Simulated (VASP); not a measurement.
# Y2CF2 (P-3m1) in VASP: single point with PBE

Aim: the single point of Y2CF2 with PBE.

Program: VASP 6.6.1. These are calculated values, not measurements. Logs are shortened: lines on timing, memory, paths and dates and some standing lists are left out, and cuts for length are marked.

### Step 1. The cell of the first run

Symmetry: P-3m1, No. 164, trigonal system. The conventional cell has a = 3.665 Å, b = 3.665 Å, c = 6.297 Å, α = 90.00°, β = 90.00°, γ = 120.00°. Within 3.1 Å of Y (site symmetry 3m) lie 4 F at 2.38 to 2.52 Å and 3 C at 2.51 Å. C (site symmetry -3m) has 6 Y at 2.51 Å and 6 F at 3.22 Å within 3.3 Å. Within 3.3 Å of F (site symmetry 3m) lie 4 Y at 2.38 to 2.52 Å and 3 F at 2.56 Å and 3 C at 3.22 Å.

### Step 2. Single point, PBE

Contents of INCAR:

```
  PREC = Accurate
  ENCUT = 600
  EDIFF = 1E-6
  ISMEAR = 0
  SIGMA = 0.02
  LREAL = F
  LASPH = T
  NELM = 120
  ALGO = Normal
  ISIF = 2
  LWAVE = F
  LCHARG = F
  GGA = PE
  NBANDS = 28
  GGA_COMPAT = F
```

Contents of KPOINTS:

```
regular mesh
0
Gamma
  9 9 4
```

Contents of POSCAR:

```
Y2CF2
1.0
    3.6651000015      0.0000000000      0.0000000000
   -1.8325500007      3.1740697087      0.0000000000
    0.0000000000      0.0000000000      6.2969700000
Y C F
2 1 2
Direct
    0.3333333333      0.6666666667      0.2129385626
    0.6666666667      0.3333333333      0.7870614374
    0.0000000000      0.0000000000      0.0000000000
    0.3333333333      0.6666666667      0.6137966978
    0.6666666667      0.3333333333      0.3862033022
```

Potentials or basis: VASP PAW PBE potentials, release 64 (Y_sv, C, F).

Command:

```
> cat potpaw_PBE.64/Y_sv/POTCAR potpaw_PBE.64/C/POTCAR potpaw_PBE.64/F/POTCAR > POTCAR
> mpirun -np 1 vasp_std > vasp.out
```

OUTCAR:

```text
PREC = Accurate
   ENCUT = 600
   EDIFF = 1E-6
   ISMEAR = 0
   LREAL = F
   LASPH = T
   NELM = 120
   ISIF = 2
   GGA = PE

 ion  position               nearest neighbor table
   1  0.333  0.667  0.213-   5 2.38   5 2.38   5 2.38   3 2.51   3 2.51   3 2.51   4 2.52   2 3.42
                             2 3.42   2 3.42   2 4.19   2 4.19   2 4.19
   2  0.667  0.333  0.787-   4 2.38   4 2.38   4 2.38   3 2.51   3 2.51   3 2.51   5 2.52   1 3.42
                             1 3.42   1 3.42   1 4.19   1 4.19   1 4.19
   3  0.000  0.000  0.000-   1 2.51   2 2.51   1 2.51   2 2.51   2 2.51   1 2.51
   4  0.333  0.667  0.614-   2 2.38   2 2.38   2 2.38   1 2.52
   5  0.667  0.333  0.386-   1 2.38   1 2.38   1 2.38   2 2.52

  LATTYP: Found a hexagonal cell.
 ALAT       =     3.6651000015
 C/A-ratio  =     1.7180895466

  Lattice vectors:

 A1 = (   3.6651000015,   0.0000000000,   0.0000000000)
 A2 = (  -1.8325500007,   3.1740697087,   0.0000000000)
 A3 = (   0.0000000000,   0.0000000000,   6.2969700000)

Analysis of symmetry for initial positions (statically):
=====================================================================
 Subroutine PRICEL returns:
 Original cell was already a primitive cell.

 Routine SETGRP: Setting up the symmetry group for a
 hexagonal supercell.

 Subroutine GETGRP returns: Found 12 space group operations
 (whereof 12 operations were pure point group operations)
 out of a pool of 24 trial point group operations.

The static configuration has the point symmetry D_3d.

Analysis of symmetry for dynamics (positions and initial velocities):
=====================================================================
 Subroutine PRICEL returns:
 Original cell was already a primitive cell.

 Routine SETGRP: Setting up the symmetry group for a
 hexagonal supercell.

 Subroutine GETGRP returns: Found 12 space group operations
 (whereof 12 operations were pure point group operations)
 out of a pool of 24 trial point group operations.

The dynamic configuration has the point symmetry D_3d.

 Subroutine INISYM returns: Found 12 space group operations
 (whereof 12 operations are pure point group operations),
 and found     1 'primitive' translations

----------------------------------------------------------------------------------------

                                     Primitive cell

  volume of cell :      73.2544

  direct lattice vectors                    reciprocal lattice vectors
     3.665100001  0.000000000  0.000000000     0.272843851  0.157526471  0.000000000
    -1.832550001  3.174069709  0.000000000     0.000000000  0.315052942  0.000000000
     0.000000000  0.000000000  6.296970000     0.000000000  0.000000000  0.158806537

  length of vectors
     3.665100001  3.665100001  6.296970000     0.315052942  0.315052942  0.158806537

  position of ions in fractional coordinates (direct lattice)
     0.333333333  0.666666667  0.212938563
     0.666666667  0.333333333  0.787061437
     0.000000000  0.000000000  0.000000000
     0.333333333  0.666666667  0.613796698
     0.666666667  0.333333333  0.386203302

  ion indices of the primitive-cell ions
   primitive index   ion index
                 1           1
                 2           2
                 3           3
                 4           4
                 5           5

----------------------------------------------------------------------------------------

 KPOINTS: regular mesh

Automatic generation of k-mesh.
 Grid dimensions read from file:
 generate k-points for:    9    9    4

 Generating k-lattice:

  Cartesian coordinates                     Fractional coordinates (reciprocal lattice)
     0.030315983  0.017502941  0.000000000     0.111111111  0.000000000  0.000000000
     0.000000000  0.035005882  0.000000000     0.000000000  0.111111111  0.000000000
     0.000000000  0.000000000  0.039701634     0.000000000  0.000000000  0.250000000

  Length of vectors
     0.035005882  0.035005882  0.039701634

  Shift w.r.t. Gamma in fractional coordinates (k-lattice)
     0.000000000  0.000000000  0.000000000

 Subroutine IBZKPT returns following result:
 ===========================================

 Found     43 irreducible k-points:

 Following reciprocal coordinates:
            Coordinates               Weight
  0.000000  0.000000  0.000000      1.000000
  0.111111  0.000000  0.000000      6.000000
  0.222222 -0.000000  0.000000      6.000000
  0.333333  0.000000  0.000000      6.000000
  0.444444 -0.000000  0.000000      6.000000
  0.111111  0.111111  0.000000      6.000000
[... 16 lines left out ...]
  0.222222  0.111111  0.250000     12.000000
 -0.111111  0.333333  0.250000     12.000000
 [... further k-points ...]
   k-points           NKPTS =     43   k-points in BZ     NKDIM =     43   number of bands    NBANDS=     28
   number of dos      NEDOS =    301   number of ions     NIONS =      5
   total plane-waves  NPLWV =  45000
   dimension x,y,z NGX =    30 NGY =   30 NGZ =   50
   dimension x,y,z NGXF=    60 NGYF=   60 NGZF=  100
   ions per type =               2   1   2
   NGX,Y,Z   is equivalent  to a cutoff of  13.61, 13.61, 13.20 a.u.
   NGXF,Y,Z  is equivalent  to a cutoff of  27.22, 27.22, 26.40 a.u.
 SYSTEM =  unknown system
   PREC   = accura    normal or accurate (medium, high low for compatibility)
   ISTART =      0    job   : 0-new  1-cont  2-samecut
   ICHARG =      2    charge: 1-file 2-atom 10-const
   ISPIN  =      1    spin polarized calculation?
   LNONCOLLINEAR =      F non collinear calculations
   LSORBIT =      F    spin-orbit coupling
   LASPH  =      T    aspherical Exc in radial PAW
   ENCUT  =  600.0 eV  44.10 Ry    6.64 a.u.   7.32  7.32 12.58*2*pi/ulx,y,z
   NELM   =    120;   NELMIN=  2; NELMDL= -5     # of ELM steps
   EDIFF  = 0.1E-05   stopping-criterion for ELM
   LREAL  =      F    real-space projection
   EDIFFG = 0.1E-04   stopping-criterion for IOM
   NSW    =      0    number of steps for IOM
   IBRION =     -1    ionic relax: 0-MD 1-quasi-New 2-CG
   NFREE  =      0    steps in history (QN), initial steepest desc. (CG)
   ISIF   =      2    stress and relaxation
   ISYM   =      2    0-nonsym 1-usesym 2-fastsym
   POTIM  = 0.5000    time-step for ionic-motion
   TEBEG  =    0.0;   TEEND  =   0.0 temperature during run
   PSTRESS=    0.0 pullay stress
   NELECT =      40.0000    total number of electrons
   NUPDOWN=      -1.0000    fix difference up-down
   EMIN   =  10.00;   EMAX   =-10.00  energy-range for DOS
   EFERMI =   0.00;   METHOD = LEGACY
   ISMEAR =     0;   SIGMA  =   0.02  broadening in eV -4-tet -1-fermi 0-gaus
   EFERMI_NEDOS =   21; number of points for ismear=-14 and -15
   IALGO  =     38    algorithm
   IMIX   =      4    mixing-type and parameters
     AMIX     =   0.40;   BMIX     =  1.00
     AMIX_MAG =   1.60;   BMIX_MAG =  1.00
  volume/ion in A,a.u.               =      14.65        98.87
  Fermi-wavevector in a.u.,A,eV,Ry     =   1.338084  2.528613 24.360823  1.790470
  Thomas-Fermi vector in A             =   2.466583
   LORBIT       =      0    0 simple, 1 ext, 2 COOP (PROOUT), +10 PAW based schemes
   GGA     = PE    functional components
   LHFCALC =     F    Hartree Fock is set to
   AEXX    =    0.0000 exact exchange contribution
   IVDW    =     0    specifies the selected vdW correction
   LEPSILON=     F    determine dielectric tensor
   LRPA    =     F    only Hartree local field effects (RPA)
 non-spin polarized calculation
 Gauss-broadening in eV      SIGMA  =   0.02
  energy-cutoff  :      600.00
  volume of cell :       73.25
 maximum number of plane-waves:      2491
 NGX is ok and might be reduce to    30

 number of electron      39.9999997 magnetization

 Free energy of the ion-electron system (eV)
  ---------------------------------------------------
  ext. energy  EPLUGINS =         0.00000000
  ---------------------------------------------------
  free energy    TOTEN  =       -37.88704052 eV

  energy without entropy =      -37.88704052  energy(sigma->0) =      -37.88704052

 E-fermi :   3.8781     XC(G=0): -10.5498

 val. band max:        3.7948183644   @ k =   0.0000   0.0000   0.5000
 cond. band min:       5.0237704776   @ k =   0.4444  -0.0000   0.0000
 fundamental gap:      1.2289521132
 Fermi energy:         3.8780735568

 k-point     1 :       0.0000    0.0000    0.0000
  band No.  band energies     occupation
      1     -37.7410      2.00000
      2     -37.6701      2.00000
      3     -21.4392      2.00000
      4     -20.5490      2.00000
      5     -17.6280      2.00000
      6     -17.5936      2.00000
[... 20 lines left out ...]
     27       9.1171      0.00000
     28       9.4295      0.00000

 k-point     2 :       0.1111    0.0000    0.0000
  band No.  band energies     occupation
      1     -37.7340      2.00000
      2     -37.6669      2.00000
      3     -21.4268      2.00000
      4     -20.5975      2.00000
      5     -17.7805      2.00000
      6     -17.6129      2.00000
[... 20 lines left out ...]
     27       9.2328      0.00000
     28       9.4828      0.00000

 k-point     3 :       0.2222   -0.0000    0.0000
  band No.  band energies     occupation
      1     -37.7158      2.00000
      2     -37.6594      2.00000
      3     -21.3924      2.00000
      4     -20.7244      2.00000
      5     -17.9381      2.00000
      6     -17.6583      2.00000
[... 20 lines left out ...]
     27       9.6431      0.00000
     28       9.7692      0.00000

 k-point     4 :       0.3333    0.0000    0.0000
  band No.  band energies     occupation
      1     -37.6934      2.00000
      2     -37.6525      2.00000
      3     -21.3411      2.00000
      4     -20.8824      2.00000
      5     -18.0106      2.00000
      6     -17.7063      2.00000
[... 578 lines left out ...]
     27       9.3837      0.00000
     28       9.7399      0.00000

 k-point    23 :       0.2222    0.1111    0.2500
  band No.  band energies     occupation
      1     -37.6978      2.00000
      2     -37.6577      2.00000
      3     -21.3669      2.00000
      4     -20.8216      2.00000
      5     -17.9924      2.00000
      6     -17.7204      2.00000
[... 20 lines left out ...]
     27       9.5868      0.00000
     28      10.3504      0.00000

 k-point    24 :      -0.1111    0.3333    0.2500
  band No.  band energies     occupation
      1     -37.6978      2.00000
      2     -37.6577      2.00000
      3     -21.3662      2.00000
      4     -20.8230      2.00000
      5     -17.9779      2.00000
      6     -17.7257      2.00000
[... 20 lines left out ...]
     27       9.6642      0.00000
     28      10.3037      0.00000

 [... further k-points ...]
[... 5 lines left out ...]
  --------------------------------------------------------------------------------------
  -------------------------------------------------------------------------------------
  Total        0.6672753      0.6672753      1.5972132      0.0000000      0.0000000     -0.0000000
  in kB       14.5942479     14.5942479     34.9332962      0.0000000      0.0000000     -0.0000000
  external PRESSURE =      21.3739307 kB  Pullay stress =       0.0000000 kB

 VOLUME and BASIS-vectors are now :
 -----------------------------------------------------------------------------
  energy-cutoff  :      600.00
  volume of cell :       73.25
      direct lattice vectors                 reciprocal lattice vectors
     3.665100001  0.000000000  0.000000000     0.272843851  0.157526471  0.000000000
    -1.832550001  3.174069709  0.000000000     0.000000000  0.315052942  0.000000000
     0.000000000  0.000000000  6.296970000     0.000000000  0.000000000  0.158806537

 POSITION                                       TOTAL-FORCE (eV/Angst)
 -----------------------------------------------------------------------------------
     -0.00000      2.11605      1.34087         0.000000      0.000000     -0.009525
      1.83255      1.05802      4.95610        -0.000000      0.000000      0.009525
      0.00000      0.00000      0.00000         0.000000      0.000000      0.000000
     -0.00000      2.11605      3.86506        -0.000000      0.000000     -0.003087
      1.83255      1.05802      2.43191         0.000000     -0.000000      0.003087
 -----------------------------------------------------------------------------------
    total drift:                               -0.000000      0.000000      0.000000

  FREE ENERGIE OF THE ION-ELECTRON SYSTEM (eV)
  ---------------------------------------------------
  free  energy   TOTEN  =       -37.8870405179 eV

  energy  without entropy=      -37.8870405179  energy(sigma->0) =      -37.88704052
```

Wall time 2.3 min (1 thread of Intel Xeon (Emerald Rapids), shared host); peak memory 0.28 GiB.

What came out:

| Property | Result |
| --- | --- |
| Free energy | -37.8870 eV |
| Pressure | 2.1 GPa |
| Largest force | 0.010 eV/Å |
| Band gap on the k mesh | 1.23 eV (least direct gap 1.37 eV) |

Forces on the atoms (eV/Å):
```
Y    0.000  0.000 -0.010
Y    0.000  0.000  0.010
C    0.000  0.000  0.000
F    0.000  0.000 -0.003
F    0.000  0.000  0.003
```

A k mesh can miss the band edges.
